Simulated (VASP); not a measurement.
Input of a VASP 6.6.1 run:

File INCAR:

```
SYSTEM = CdS
ALGO = Normal
EDIFF = 1E-6
ENCUT = 500
GGA = PE
GGA_COMPAT = .False.
ISIF = 2
ISMEAR = 0
LASPH = .True.
LCHARG = .True.
LELF = .True.
LREAL = .False.
LVHAR = .True.
LWAVE = .False.
NBANDS = 16
NELM = 120
PREC = Accurate
SIGMA = 0.03
```

KPOINTS

```
k-points
0
Gamma
  12 12 12
  0 0 0
```

File POSCAR:

```
CdS
1.0
    0.0000000000      2.6640589215      2.6640589215
    2.6640589215      0.0000000000      2.6640589215
    2.6640589215      2.6640589215      0.0000000000
Cd S
1 1
Direct
    0.0000000000      0.0000000000      0.0000000000
    0.5000000000      0.5000000000      0.5000000000
```

Potentials or basis: VASP PAW PBE potentials, release 64 (Cd, S).

Command:

```bash
$ cat potpaw_PBE.64/Cd/POTCAR potpaw_PBE.64/S/POTCAR > POTCAR
$ mpirun -np 1 vasp_std > vasp.out
```

(1) Predict the pressure.

(2) What does it give for the band gap on the k mesh?

## Answers

(1) 8.9 GPa.

(2) 0.24 eV (least direct gap 2.21 eV).

Caveat: the cell stands under pressure; semilocal functionals underestimate gaps, and a narrow one can read as zero.

Cost: the PBE single point behind this (2 atoms in its input) took 36 s of wall time on one MPI rank of Intel Xeon Platinum 8259CL (Skylake/Cascade Lake). The host was shared, so the time is rough.
